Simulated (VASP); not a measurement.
# WC (Fm-3m) in VASP: elastic constants with LDA

Aim: the elastic constants of WC with LDA.

Program: VASP 6.6.1. These are calculated values, not measurements. Logs are shortened: lines on timing, memory, paths and dates and some standing lists are left out, and cuts for length are marked.

## Step 1: The cell of the first run

It takes space group Fm-3m (No. 225, cubic). The conventional cell has a = 4.323 Å, b = 4.323 Å, c = 4.323 Å, α = 90.00°, β = 90.00°, γ = 90.00°. Within 2.9 Å of W (site symmetry m-3m) lie 6 C at 2.16 Å. C (site symmetry m-3m) has 6 W at 2.16 Å within 2.9 Å.

## Step 2: Elastic constants, LDA

INCAR

```
SYSTEM = WC
PREC = Accurate
ENCUT = 600
EDIFF = 1E-8
ISMEAR = -1
SIGMA = 0.1
LREAL = .FALSE.
LASPH = .TRUE.
NELM = 80
ALGO = Normal
ISIF = 3
LWAVE = .FALSE.
LCHARG = .FALSE.
GGA = CA
NBANDS = 16
IBRION = 6
NFREE = 2
POTIM = 0.015
NSW = 1
```

KPOINTS

```
Automatic mesh
0
G
  17 17 17
  0 0 0
```

POSCAR

```
WC
1.0
    0.0000000000      2.1616040636      2.1616040636
    2.1616040636      0.0000000000      2.1616040636
    2.1616040636      2.1616040636      0.0000000000
W C
1 1
Direct
    0.0000000000      0.0000000000      0.0000000000
    0.5000000000      0.5000000000      0.5000000000
```

Potentials or basis: VASP PAW LDA potentials, release 64 (W_sv, C).

Run with:

```bash
> cat potpaw_LDA.64/W_sv/POTCAR potpaw_LDA.64/C/POTCAR > POTCAR
> mpirun -np 1 vasp_std > vasp.out
```

OUTCAR:

```text
SYSTEM = WC
   PREC = Accurate
   ENCUT = 600
   EDIFF = 1E-8
   ISMEAR = -1
   LREAL = .FALSE.
   LASPH = .TRUE.
   NELM = 80
   ISIF = 3
   GGA = CA
   IBRION = 6
   NFREE = 2
   POTIM = 0.015
   NSW = 1

 ion  position               nearest neighbor table
   1  0.000  0.000  0.000-   2 2.16   2 2.16   2 2.16   2 2.16   2 2.16   2 2.16
   2  0.500  0.500  0.500-   1 2.16   1 2.16   1 2.16   1 2.16   1 2.16   1 2.16

  LATTYP: Found a face centered cubic cell.
 ALAT       =     4.3232081272

  Lattice vectors:

 A1 = (   0.0000000000,   2.1616040636,   2.1616040636)
 A2 = (   2.1616040636,   0.0000000000,   2.1616040636)
 A3 = (   2.1616040636,   2.1616040636,   0.0000000000)

Analysis of symmetry for initial positions (statically):
=====================================================================
 Subroutine PRICEL returns:
 Original cell was already a primitive cell.

 Routine SETGRP: Setting up the symmetry group for a
 face centered cubic supercell.

 Subroutine GETGRP returns: Found 48 space group operations
 (whereof 48 operations were pure point group operations)
 out of a pool of 48 trial point group operations.

The static configuration has the point symmetry O_h .

Analysis of symmetry for dynamics (positions and initial velocities):
=====================================================================
 Subroutine PRICEL returns:
 Original cell was already a primitive cell.

 Routine SETGRP: Setting up the symmetry group for a
 face centered cubic supercell.

 Subroutine GETGRP returns: Found 48 space group operations
 (whereof 48 operations were pure point group operations)
 out of a pool of 48 trial point group operations.

The dynamic configuration has the point symmetry O_h .

 Subroutine INISYM returns: Found 48 space group operations
 (whereof 48 operations are pure point group operations),
 and found     1 'primitive' translations

----------------------------------------------------------------------------------------

                                     Primitive cell

  volume of cell :      20.2003

  direct lattice vectors                    reciprocal lattice vectors
     0.000000000  2.161604064  2.161604064    -0.231309706  0.231309706  0.231309706
     2.161604064  0.000000000  2.161604064     0.231309706 -0.231309706  0.231309706
     2.161604064  2.161604064  0.000000000     0.231309706  0.231309706 -0.231309706

  length of vectors
     3.056969783  3.056969783  3.056969783     0.400640163  0.400640163  0.400640163

  position of ions in fractional coordinates (direct lattice)
     0.000000000  0.000000000  0.000000000
     0.500000000  0.500000000  0.500000000

  ion indices of the primitive-cell ions
   primitive index   ion index
                 1           1
                 2           2

----------------------------------------------------------------------------------------

 KPOINTS: Automatic mesh

Automatic generation of k-mesh.
 Grid dimensions read from file:
 generate k-points for:   17   17   17

 Generating k-lattice:

  Cartesian coordinates                     Fractional coordinates (reciprocal lattice)
    -0.013606453  0.013606453  0.013606453     0.058823529  0.000000000  0.000000000
     0.013606453 -0.013606453  0.013606453     0.000000000  0.058823529  0.000000000
[... 104 lines left out ...]
  free energy    TOTEN  =       -23.82307484 eV

  energy without entropy =      -23.78986275  energy(sigma->0) =      -23.80646879

------------------------ aborting loop because EDIFF is reached ----------------------------------------

  FORCE on cell =-STRESS in cart. coord.  units (eV):
  Direction    XX          YY          ZZ          XY          YZ          ZX
  --------------------------------------------------------------------------------------
  -------------------------------------------------------------------------------------
  Total        0.2939477      0.2939477      0.2939477     -0.0000000     -0.0000000      0.0000000
  in kB       23.3142925     23.3142925     23.3142925     -0.0000000     -0.0000000      0.0000000
  external PRESSURE =      23.3142925 kB  Pullay stress =       0.0000000 kB
[... 89 lines left out ...]
  FREE ENERGIE OF THE ION-ELECTRON SYSTEM (eV)
  ---------------------------------------------------
  free  energy   TOTEN  =       -23.8059077177 eV

  energy  without entropy=      -23.7734230363  energy(sigma->0) =      -23.78966538

[... ionic steps 4 to 14 ...]

--------------------------------------- Ionic step       15  -------------------------------------------

 number of electron      17.9999999 magnetization

------------------------ aborting loop because EDIFF is reached ----------------------------------------
[... 67 lines left out ...]
--------------------------------------- Ionic step       17  -------------------------------------------

 number of electron      17.9999999 magnetization

 Free energy of the ion-electron system (eV)
  ---------------------------------------------------
  ext. energy  EPLUGINS =         0.00000000
  ---------------------------------------------------
  free energy    TOTEN  =       -23.82220543 eV

  energy without entropy =      -23.78901385  energy(sigma->0) =      -23.80560964

 E-fermi :  12.9347     XC(G=0): -14.1311

 val. band max:       12.9301893811   @ k =   0.2353   0.0000   0.0000
 cond. band min:      12.9351157265   @ k =  -0.3529   0.3529   0.1765
 fundamental gap:      0.0049263454
 Fermi energy:        12.9347063816

 k-point     1 :       0.0000    0.0000    0.0000
  band No.  band energies     occupation
      1     -61.9775      2.00000
      2     -26.2251      2.00000
      3     -26.2249      2.00000
      4     -26.2249      2.00000
      5      -3.0346      2.00000
      6      10.0278      2.00000
[... 433 lines left out ...]
      3     -26.2589      2.00000
      4     -26.2323      2.00000
      5      -2.3967      2.00000
      6       8.4250      2.00000
[... 8 lines left out ...]
     15      24.0577      0.00000
     16      32.2894      0.00000

 [... further k-points ...]

------------------------ aborting loop because EDIFF is reached ----------------------------------------

  FORCE on cell =-STRESS in cart. coord.  units (eV):
  Direction    XX          YY          ZZ          XY          YZ          ZX
  --------------------------------------------------------------------------------------
  -------------------------------------------------------------------------------------
  Total        0.3110906      0.2935474      0.2935474     -0.0000000      0.0000000      0.0000000
  in kB       24.6739671     23.2825400     23.2825400     -0.0000000      0.0000000      0.0000000
  external PRESSURE =      23.7463490 kB  Pullay stress =       0.0000000 kB
[... 17 lines left out ...]
  FREE ENERGIE OF THE ION-ELECTRON SYSTEM (eV)
  ---------------------------------------------------
  free  energy   TOTEN  =       -23.8222054319 eV

  energy  without entropy=      -23.7890138527  energy(sigma->0) =      -23.80560964

 INTERNAL STRAIN TENSORS FROM STRAINED CELLS
 ============================================

 INTERNAL STRAIN TENSOR FOR ION    1 for displacements in x,y,z  (eV/Angst):
          X           Y           Z          XY          YZ          ZX
  --------------------------------------------------------------------------------
  x    -0.00000     0.00000     0.00000    -0.00000     0.00000     0.00000
  y    -0.00000     0.00000    -0.00000     0.00000     0.00000     0.00000
  z     0.00000    -0.00000     0.00000     0.00000     0.00000    -0.00000

 INTERNAL STRAIN TENSORS FROM DISPLACED ATOMS
 ============================================

 INTERNAL STRAIN TENSOR FOR ION    1 for displacements in x,y,z  (eV/Angst):
          X           Y           Z          XY          YZ          ZX
  --------------------------------------------------------------------------------
  x     0.00000     0.00000     0.00000     0.00000     0.00000     0.00000
  y     0.00000     0.00000     0.00000     0.00000     0.00000     0.00000
  z     0.00000     0.00000     0.00000     0.00000     0.00000     0.00000

 INTERNAL STRAIN TENSOR FOR ION    2 for displacements in x,y,z  (eV/Angst):
          X           Y           Z          XY          YZ          ZX
  --------------------------------------------------------------------------------
  x     0.00000     0.00000     0.00000     0.00000     0.00000     0.00000
  y     0.00000     0.00000     0.00000     0.00000     0.00000     0.00000
  z     0.00000     0.00000     0.00000     0.00000     0.00000     0.00000

 Eigenvectors and eigenvalues of the dynamical matrix
 ----------------------------------------------------

   1 f  =   12.951985 THz    81.379720 2PiTHz  432.031706 cm-1    53.565081 meV
             X         Y         Z           dx          dy          dz
      0.000000  0.000000  0.000000     0.000000    0.247626    0.000000
      2.161604  2.161604  2.161604     0.000000   -0.968856    0.000000
[... 21 lines left out ...]
   6 f/i=    0.000153 THz     0.000963 2PiTHz    0.005113 cm-1     0.000634 meV
             X         Y         Z           dx          dy          dz
      0.000000  0.000000  0.000000     0.000000   -0.968856    0.000000
      2.161604  2.161604  2.161604     0.000000   -0.247626    0.000000

--------------------------------------------------------------------------------------------------------

 ELASTIC MODULI CONTR FROM IONIC RELAXATION (kBar)
 Direction    XX          YY          ZZ          XY          YZ          ZX
 --------------------------------------------------------------------------------
 XX           0.0000      0.0000      0.0000      0.0000      0.0000      0.0000
 YY           0.0000      0.0000      0.0000      0.0000      0.0000      0.0000
 ZZ           0.0000      0.0000      0.0000      0.0000      0.0000      0.0000
 XY           0.0000      0.0000      0.0000      0.0000      0.0000      0.0000
 YZ           0.0000      0.0000      0.0000      0.0000      0.0000      0.0000
 ZX           0.0000      0.0000      0.0000      0.0000      0.0000      0.0000
 --------------------------------------------------------------------------------

 TOTAL ELASTIC MODULI (kBar)
 Direction    XX          YY          ZZ          XY          YZ          ZX
 --------------------------------------------------------------------------------
 XX        8446.5696   1939.5413   1939.5413      0.0000      0.0000     -0.0000
 YY        1939.5413   8446.5696   1939.5413      0.0000     -0.0000     -0.0000
 ZZ        1939.5413   1939.5413   8446.5696      0.0000      0.0000      0.0000
 XY           0.0000      0.0000      0.0000   1161.6901      0.0000     -0.0000
 YZ           0.0000     -0.0000      0.0000      0.0000   1161.6901      0.0000
 ZX          -0.0000     -0.0000      0.0000     -0.0000      0.0000   1161.6901
 --------------------------------------------------------------------------------
```

It took 13 min on 1 thread of Intel Xeon 6975P-C (Granite Rapids), shared host; peak memory 0.86 GiB.

What came out:

```yaml
Elastic_constants_C11_C12_C44: 847, 196, 116 GPa
Voigt_bulk_modulus: 413 GPa
Highest_phonon_frequency_at_Γ: 432 cm⁻¹
```

Phonon frequencies in cm⁻¹ (negative: imaginary):
```
              q point        frequencies
(0.000, 0.000, 0.000)  0 0 0 432 432 432
```

Elastic tensor in Voigt notation (GPa, in the Cartesian axes of the cell as first typed):
```
847 196 196   0   0   0
196 847 196   0   0   0
196 196 847   0   0   0
  0   0   0 116   0   0
  0   0   0   0 116   0
  0   0   0   0   0 116
```

Clamped-ion elastic tensor (GPa):
```
847 196 196   0   0   0
196 847 196   0   0   0
196 196 847   0   0   0
  0   0   0 116   0   0
  0   0   0   0 116   0
  0   0   0   0   0 116
```

Note on the elastic constants: the cell is under a pressure of 2.3 GPa, the mean of the first three numbers on the first "in kB" line of OUTCAR. With IBRION = 6, VASP's tables follow a convention in which the nine constants of the upper-left block (C11, C12, …, C33) lack the cell's pressure, while stability, moduli and sound speeds follow from the slopes of stress against strain, which include it. So 2.3 GPa was added to those nine, and the others, such as C44, are unchanged. That makes C11 847 GPa in place of 845, and the Voigt bulk modulus 413 GPa in place of 411. The table in the OUTCAR excerpt is as VASP printed it.

Caveat: the cell is under stress, which shifts elastic constants; spin-orbit coupling is left out, which moves the levels of the heavy elements.
